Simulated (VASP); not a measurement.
The system is HgTe.

```
CELL_PARAMETERS angstrom
4.65544 0.00000 0.00000
-2.32772 4.03173 0.00000
0.00000 0.00000 10.42319
ATOMIC_POSITIONS crystal
Hg 0.31614 0.31614 0.00000
Hg 0.00000 0.68386 0.66667
Hg 0.68386 0.00000 0.33333
Te 0.48557 0.48557 0.50000
Te 0.00000 0.51443 0.16667
Te 0.51443 0.00000 0.83333
```

| Property | Result |
| --- | --- |
| Program | VASP 6.6.1 |
| Task | relaxation of cell and atoms |
| Functional | PBE |
| Potentials or basis | VASP PAW PBE potentials, release 64 (Hg, Te) |
| Cutoff | 600 eV |
| k mesh | 1 × 1 × 1 |
| Occupations | gaussian, width 0.02 eV |
| Spin | no spin polarisation |

At the start: pressure 18.5 GPa; volume 32.61 Å³/atom.

Task: How do energy, volume and symmetry change on relaxing?

Result: Over 43 steps the energy falls by 1900.4 meV/atom and the volume is 62.33 Å³/atom (+91.1 %); space group P3_121 (No. 152, to 0.05 Å).

The path:
| step | energy change (eV) | largest force (eV/Å) | pressure (GPa) | volume (Å³) |
| --- | --- | --- | --- | --- |
| 1 | 0.0000 | 0.5478 | 18.50 | 195.64 |
| 3 | -4.6597 | 1.3875 | -0.42 | 336.06 |
| 5 | -5.1524 | 1.4571 | -0.37 | 330.31 |
| 7 | -9.6436 | 1.1146 | -0.80 | 340.30 |
| 9 | -9.7144 | 1.7476 | 1.91 | 333.79 |
| 11 | -10.1778 | 1.1307 | 0.20 | 356.78 |
| 13 | -10.3381 | 1.1109 | -0.55 | 375.42 |
| 15 | -11.0508 | 0.6463 | 0.13 | 346.13 |
| 17 | -11.2963 | 0.4926 | 0.82 | 318.46 |
| 19 | -11.3342 | 0.0416 | -0.05 | 325.64 |
| 21 | -11.3798 | 0.0820 | -0.01 | 329.90 |
| 23 | -11.3805 | 0.0416 | 0.19 | 329.82 |
| 25 | -11.3819 | 0.0168 | 0.11 | 331.22 |
| 27 | -11.3884 | 0.0580 | 0.06 | 343.32 |
| 29 | -11.3896 | 0.0823 | 0.03 | 350.66 |
| 31 | -11.3918 | 0.0846 | -0.14 | 355.86 |
| 33 | -11.3949 | 0.0741 | -0.11 | 357.88 |
| 35 | -11.4008 | 0.0274 | 0.01 | 367.03 |
| 37 | -11.4011 | 0.0214 | 0.03 | 367.70 |
| 39 | -11.4017 | 0.0447 | 0.10 | 370.68 |
| 41 | -11.4019 | 0.0280 | 0.08 | 370.44 |
| 43 | -11.4024 | 0.0075 | 0.01 | 373.96 |

Final structure:
```yaml
crystal:
  lattice:
    - [7.43698, 0.00000, 0.00000]
    - [-3.71849, 6.44062, 0.00000]
    - [0.00000, 0.00000, 7.80732]
  atoms:
    - { symbol: Hg, position: [0.17910, 0.17910, 0.00000] }
    - { symbol: Hg, position: [0.00000, 0.82090, 0.66667] }
    - { symbol: Hg, position: [0.82090, 0.00000, 0.33333] }
    - { symbol: Te, position: [0.63934, 0.63934, 0.50000] }
    - { symbol: Te, position: [0.00000, 0.36066, 0.16667] }
    - { symbol: Te, position: [0.36066, 0.00000, 0.83333] }
```

Caveat: the k points lie up to 0.98 Å⁻¹ apart in the final cell; the volume moved by over 15 % at a fixed basis, so the end points are rough.

The PBE cell relaxation behind this (6 atoms in its input) took 13 min (wall time) on one MPI rank of Intel Xeon Platinum 8488C (Sapphire Rapids). Command: `mpirun -np 1 vasp_gam > vasp.out`. The host was shared with other jobs, which can slow a run.
